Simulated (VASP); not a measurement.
# MgCd3O2 (P6/mmm) in VASP: notebook, part 2 of 2

VASP 6.6.1. Earlier steps stand in the parts before.

### 4 Single point, PBE

This run uses another cell than the first one, of 32.92 Å³/atom.

Contents of INCAR:

```
SYSTEM = MgCd3O2
ALGO = Normal ; EDIFF = 1E-6
ENCUT = 600 ; GGA = PE
GGA_COMPAT = .False. ; ISIF = 2
ISMEAR = 0 ; LASPH = .True.
LCHARG = .False. ; LREAL = .False.
LWAVE = .False. ; NBANDS = 34
NELM = 120 ; PREC = Accurate
SIGMA = 0.2
```

Contents of KPOINTS:

```
k-points
0
Gamma
  4 4 3
  0 0 0
```

Contents of POSCAR:

```
MgCd3O2
1.0
    5.4676554002      0.0000000034      0.0000000000
   -2.7338277031      4.7351284740      0.0000000000
    0.0000000000      0.0000000000      7.6300934075
Mg Cd O
1 3 2
Direct
    0.0000000000      0.0000000000      0.5000000000
    0.3333333333      0.6666666667      0.0000000000
    0.6666666667      0.3333333333      0.0000000000
    0.0000000000      0.0000000000      0.0000000000
    0.0000000000      0.0000000000      0.7361256474
    0.0000000000      0.0000000000      0.2638743526
```

Potentials or basis: VASP PAW PBE potentials, release 64 (Mg, Cd, O).

Launch:

```console
$ cat potpaw_PBE.64/Mg/POTCAR potpaw_PBE.64/Cd/POTCAR potpaw_PBE.64/O/POTCAR > POTCAR
$ mpirun -np 1 vasp_std > vasp.out
```

OUTCAR:

```text
SYSTEM = MgCd3O2
   EDIFF = 1E-6
   ENCUT = 600
   GGA = PE
   ISIF = 2
   ISMEAR = 0
   LASPH = .True.
   LREAL = .False.
   NELM = 120
   PREC = Accurate

 ion  position               nearest neighbor table
   1  0.000  0.000  0.500-   5 1.80   6 1.80
   2  0.333  0.667  0.000-   3 3.16   3 3.16   4 3.16   4 3.16   4 3.16   3 3.16
   3  0.667  0.333  0.000-   2 3.16   2 3.16   4 3.16   4 3.16   4 3.16   2 3.16
   4  0.000  0.000  0.000-   5 2.01   6 2.01   2 3.16   3 3.16   3 3.16   2 3.16   3 3.16   2 3.16

   5  0.000  0.000  0.736-   1 1.80   4 2.01
   6  0.000  0.000  0.264-   1 1.80   4 2.01

  LATTYP: Found a hexagonal cell.
 ALAT       =     5.4676554002
 C/A-ratio  =     1.3954963964

  Lattice vectors:

 A1 = (   5.4676554002,   0.0000000034,   0.0000000000)
 A2 = (  -2.7338277031,   4.7351284740,   0.0000000000)
 A3 = (   0.0000000000,   0.0000000000,   7.6300934075)

Analysis of symmetry for initial positions (statically):
=====================================================================
 Subroutine PRICEL returns:
 Original cell was already a primitive cell.

 Routine SETGRP: Setting up the symmetry group for a
 hexagonal supercell.

 Subroutine GETGRP returns: Found 24 space group operations
 (whereof 24 operations were pure point group operations)
 out of a pool of 24 trial point group operations.

The static configuration has the point symmetry D_6h.

Analysis of symmetry for dynamics (positions and initial velocities):
=====================================================================
 Subroutine PRICEL returns:
 Original cell was already a primitive cell.

 Routine SETGRP: Setting up the symmetry group for a
 hexagonal supercell.

 Subroutine GETGRP returns: Found 24 space group operations
 (whereof 24 operations were pure point group operations)
 out of a pool of 24 trial point group operations.

The dynamic configuration has the point symmetry D_6h.

 Subroutine INISYM returns: Found 24 space group operations
 (whereof 24 operations are pure point group operations),
 and found     1 'primitive' translations

----------------------------------------------------------------------------------------

                                     Primitive cell

  volume of cell :     197.5435

  direct lattice vectors                    reciprocal lattice vectors
     5.467655400  0.000000003  0.000000000     0.182893750  0.105593756  0.000000000
    -2.733827703  4.735128474  0.000000000    -0.000000000  0.211187512  0.000000000
     0.000000000  0.000000000  7.630093408     0.000000000  0.000000000  0.131059994

  length of vectors
     5.467655400  5.467655400  7.630093408     0.211187512  0.211187512  0.131059994

  position of ions in fractional coordinates (direct lattice)
     0.000000000  0.000000000  0.500000000
     0.333333333  0.666666667  0.000000000
     0.666666667  0.333333333  0.000000000
     0.000000000  0.000000000  0.000000000
     0.000000000  0.000000000  0.736125647
     0.000000000  0.000000000  0.263874353

  ion indices of the primitive-cell ions
   primitive index   ion index
                 1           1
                 2           2
                 3           3
                 4           4
                 5           5
                 6           6

----------------------------------------------------------------------------------------

 KPOINTS: k-points

Automatic generation of k-mesh.
 Grid dimensions read from file:
 generate k-points for:    4    4    3

 Generating k-lattice:

  Cartesian coordinates                     Fractional coordinates (reciprocal lattice)
     0.045723437  0.026398439  0.000000000     0.250000000  0.000000000  0.000000000
    -0.000000000  0.052796878  0.000000000     0.000000000  0.250000000  0.000000000
     0.000000000  0.000000000  0.043686665     0.000000000  0.000000000  0.333333333

  Length of vectors
     0.052796878  0.052796878  0.043686665

  Shift w.r.t. Gamma in fractional coordinates (k-lattice)
     0.000000000  0.000000000  0.000000000

 Subroutine IBZKPT returns following result:
 ===========================================

 Found      8 irreducible k-points:

 Following reciprocal coordinates:
            Coordinates               Weight
  0.000000  0.000000  0.000000      1.000000
  0.250000  0.000000  0.000000      6.000000
  0.500000  0.000000  0.000000      3.000000
  0.250000  0.250000  0.000000      6.000000
  0.000000  0.000000  0.333333      2.000000
  0.250000  0.000000  0.333333     12.000000
  0.500000  0.000000  0.333333      6.000000
  0.250000  0.250000  0.333333     12.000000
   k-points           NKPTS =      8   k-points in BZ     NKDIM =      8   number of bands    NBANDS=     34
   number of dos      NEDOS =    301   number of ions     NIONS =      6
   total plane-waves  NPLWV = 147456
   dimension x,y,z NGX =    48 NGY =   48 NGZ =   64
   dimension x,y,z NGXF=    96 NGYF=   96 NGZF=  128
   ions per type =               1   3   2
   NGX,Y,Z   is equivalent  to a cutoff of  14.59, 14.59, 13.94 a.u.
   NGXF,Y,Z  is equivalent  to a cutoff of  29.19, 29.19, 27.89 a.u.
 SYSTEM =  MgCd3O2
   PREC   = accura    normal or accurate (medium, high low for compatibility)
   ISTART =      0    job   : 0-new  1-cont  2-samecut
   ICHARG =      2    charge: 1-file 2-atom 10-const
   ISPIN  =      1    spin polarized calculation?
   LNONCOLLINEAR =      F non collinear calculations
   LSORBIT =      F    spin-orbit coupling
   LASPH  =      T    aspherical Exc in radial PAW
   ENCUT  =  600.0 eV  44.10 Ry    6.64 a.u.  10.92 10.92 15.24*2*pi/ulx,y,z
   NELM   =    120;   NELMIN=  2; NELMDL= -5     # of ELM steps
   EDIFF  = 0.1E-05   stopping-criterion for ELM
   LREAL  =      F    real-space projection
[... 7 lines left out ...]
   TEBEG  =    0.0;   TEEND  =   0.0 temperature during run
   PSTRESS=    0.0 pullay stress
   NELECT =      50.0000    total number of electrons
   NUPDOWN=      -1.0000    fix difference up-down
   EMIN   =  10.00;   EMAX   =-10.00  energy-range for DOS
   EFERMI =   0.00;   METHOD = LEGACY
   ISMEAR =     0;   SIGMA  =   0.20  broadening in eV -4-tet -1-fermi 0-gaus
   EFERMI_NEDOS =   21; number of points for ismear=-14 and -15
   IALGO  =     38    algorithm
   IMIX   =      4    mixing-type and parameters
     AMIX     =   0.40;   BMIX     =  1.00
     AMIX_MAG =   1.60;   BMIX_MAG =  1.00
  volume/ion in A,a.u.               =      32.92       222.18
  Fermi-wavevector in a.u.,A,eV,Ry     =   1.035565  1.956934 14.590810  1.072394
  Thomas-Fermi vector in A             =   2.169914
   LORBIT       =      0    0 simple, 1 ext, 2 COOP (PROOUT), +10 PAW based schemes
   GGA     = PE    functional components
   LHFCALC =     F    Hartree Fock is set to
   AEXX    =    0.0000 exact exchange contribution
   IVDW    =     0    specifies the selected vdW correction
   LEPSILON=     F    determine dielectric tensor
   LRPA    =     F    only Hartree local field effects (RPA)
 non-spin polarized calculation
 Gauss-broadening in eV      SIGMA  =   0.20
  energy-cutoff  :      600.00
  volume of cell :      197.54
 maximum number of plane-waves:      6644
 NGX is ok and might be reduce to    48
   NGX = 21   NGY = 21   NGZ = 31

 number of electron      49.9999990 magnetization

 Free energy of the ion-electron system (eV)
  ---------------------------------------------------
  ext. energy  EPLUGINS =         0.00000000
  ---------------------------------------------------
  free energy    TOTEN  =       -16.51338071 eV

  energy without entropy =      -16.49760690  energy(sigma->0) =      -16.50549380

 E-fermi :  -0.3728     XC(G=0):  -6.8418

 val. band max:       -1.0059835278   @ k =   0.2500   0.0000   0.3333
 cond. band min:      -0.3658921278   @ k =   0.2500   0.2500   0.0000
 fundamental gap:      0.6400914000
 Fermi energy:        -0.3727571898

 k-point     1 :       0.0000    0.0000    0.0000
  band No.  band energies     occupation
      1     -17.7298      2.00000
      2     -17.2992      2.00000
      3      -9.4448      2.00000
      4      -9.1227      2.00000
      5      -9.1227      2.00000
      6      -9.0473      2.00000
[... 285 lines left out ...]
     33       4.6836      0.00000
     34       6.6736      0.00000

------------------------ aborting loop because EDIFF is reached ----------------------------------------

  FORCE on cell =-STRESS in cart. coord.  units (eV):
  Direction    XX          YY          ZZ          XY          YZ          ZX
  --------------------------------------------------------------------------------------
  -------------------------------------------------------------------------------------
  Total        0.1517387      0.1517387      0.8416803     -0.0000000      0.0000000     -0.0000000
  in kB        1.2306771      1.2306771      6.8264511     -0.0000000      0.0000000     -0.0000000
  external PRESSURE =       3.0959351 kB  Pullay stress =       0.0000000 kB

 VOLUME and BASIS-vectors are now :
 -----------------------------------------------------------------------------
  energy-cutoff  :      600.00
  volume of cell :      197.54
      direct lattice vectors                 reciprocal lattice vectors
     5.467655400  0.000000003  0.000000000     0.182893750  0.105593756  0.000000000
    -2.733827703  4.735128474  0.000000000    -0.000000000  0.211187512  0.000000000
     0.000000000  0.000000000  7.630093408     0.000000000  0.000000000  0.131059994

 POSITION                                       TOTAL-FORCE (eV/Angst)
 -----------------------------------------------------------------------------------
      0.00000      0.00000      3.81505         0.000000     -0.000000      0.000000
     -0.00000      3.15675      0.00000        -0.000000      0.000000      0.000000
      2.73383      1.57838      0.00000         0.000000     -0.000000      0.000000
      0.00000      0.00000      0.00000         0.000000     -0.000000      0.000000
      0.00000      0.00000      5.61671        -0.000000      0.000000     -0.184523
      0.00000      0.00000      2.01339         0.000000     -0.000000      0.184523
 -----------------------------------------------------------------------------------
    total drift:                               -0.000000      0.000000      0.000000

  FREE ENERGIE OF THE ION-ELECTRON SYSTEM (eV)
  ---------------------------------------------------
  free  energy   TOTEN  =       -16.5133807084 eV

  energy  without entropy=      -16.4976068981  energy(sigma->0) =      -16.50549380
```

It took 62 s on 1 thread of Intel Xeon 8481C, shared host; peak memory 0.4 GiB.

What came out:

```yaml
Free_energy: -16.5134 eV
Pressure: 0.3 GPa
Largest_force: 0.185 eV/Å
Band_gap_on_the_k_mesh: zero (bands 25 and 26 overlap by 1.03 eV)
```

Forces on the atoms (eV/Å):
```
Mg   0.000  0.000  0.000
Cd   0.000  0.000  0.000
Cd   0.000  0.000  0.000
Cd   0.000  0.000  0.000
O    0.000  0.000 -0.185
O    0.000  0.000  0.185
```

### 5 Single point, PBE

This run uses another cell than the first one, of 17.95 Å³/atom.

Contents of INCAR:

```
  PREC = Accurate
  ENCUT = 600
  EDIFF = 1E-6
  ISMEAR = 0
  SIGMA = 0.2
  LREAL = F
  LASPH = T
  NELM = 120
  ALGO = Normal
  ISIF = 2
  LWAVE = F
  LCHARG = F
  GGA = PE
  NBANDS = 34
  GGA_COMPAT = F
```

Contents of KPOINTS:

```
regular mesh
0
Gamma
  4 4 3
```

Contents of POSCAR:

```
MgCd3O2
1.0
    4.8025632571      0.0000000000      0.0000000000
   -2.4012816285      4.1591417839      0.0000000000
    0.0000000000      0.0000000000      5.3905504264
Mg Cd O
1 3 2
Direct
    0.0000000000      0.0000000000      0.5000000000
    0.3333333333      0.6666666667      0.0000000000
    0.6666666667      0.3333333333      0.0000000000
    0.0000000000      0.0000000000      0.0000000000
    0.3333333333      0.6666666667      0.5000000000
    0.6666666667      0.3333333333      0.5000000000
```

Launch:

```console
$ cat potpaw_PBE.64/Mg/POTCAR potpaw_PBE.64/Cd/POTCAR potpaw_PBE.64/O/POTCAR > POTCAR
$ mpirun -np 1 vasp_std > vasp.out
```

It took 44 s on 1 thread of Intel Xeon (Emerald Rapids), shared host; peak memory 0.27 GiB.

It converged, with:

* Free energy: -12.9579 eV
* Pressure: 0.1 GPa
* Band gap on the k mesh: zero (bands 25 and 26 overlap by 1.50 eV)

Stress tensor (GPa, compression positive):
```
 0.48  0.00  0.00
 0.00  0.48  0.00
 0.00  0.00 -0.74
```

Levels at points of the mesh, in eV from the Fermi level:
| k point | band 22 | band 23 | band 24 | band 25 | band 26 | band 27 | band 28 | band 29 |
| --- | --- | --- | --- | --- | --- | --- | --- | --- |
| (0.00, 0.00, 0.00) | -0.99 | -0.70 | -0.70 | 1.50 | 1.54 | 3.08 | 3.08 | 3.81 |
| (0.50, 0.00, 0.00) | -1.62 | -1.57 | -0.50 | -0.01 | 0.13 | 1.30 | 1.69 | 5.16 |

Caveat: the k points lie up to 0.39 Å⁻¹ apart, too coarse for converged energies and pressures of a metal.

### 6 Overview

```csv
cell,k mesh,gap on the mesh (eV),pressure (GPa),largest force (eV/Å)
"a = 6.347, b = 6.347, c = 3.105 Å, angles 90.0, 90.0, 120.0°, 6 atoms, atomic positions A",3 × 3 × 5,none,0.6,-
"a = 5.399, b = 5.399, c = 6.406 Å, angles 90.0, 90.0, 120.0°, 6 atoms, atomic positions B",4 × 4 × 3,0.16,-0.1,0.02
"a = 5.468, b = 5.468, c = 7.630 Å, angles 90.0, 90.0, 120.0°, 6 atoms, atomic positions C",4 × 4 × 3,none,0.3,0.18
"a = 4.803, b = 4.803, c = 5.391 Å, angles 90.0, 90.0, 120.0°, 6 atoms, atomic positions D",4 × 4 × 3,none,0.1,-
```

Alike in all rows: task single point; level PBE; potentials or basis VASP PAW PBE potentials, release 64 (Mg, Cd, O); no spin polarisation; cutoff (eV) 600; smearing gaussian 0.2 eV.

Caveats: some runs use coarse meshes.

Total energies depend on the potentials used, so only differences within one code and one set of settings carry meaning.

The gap in the log of VASP goes by the Fermi energy; the results here count the filled bands.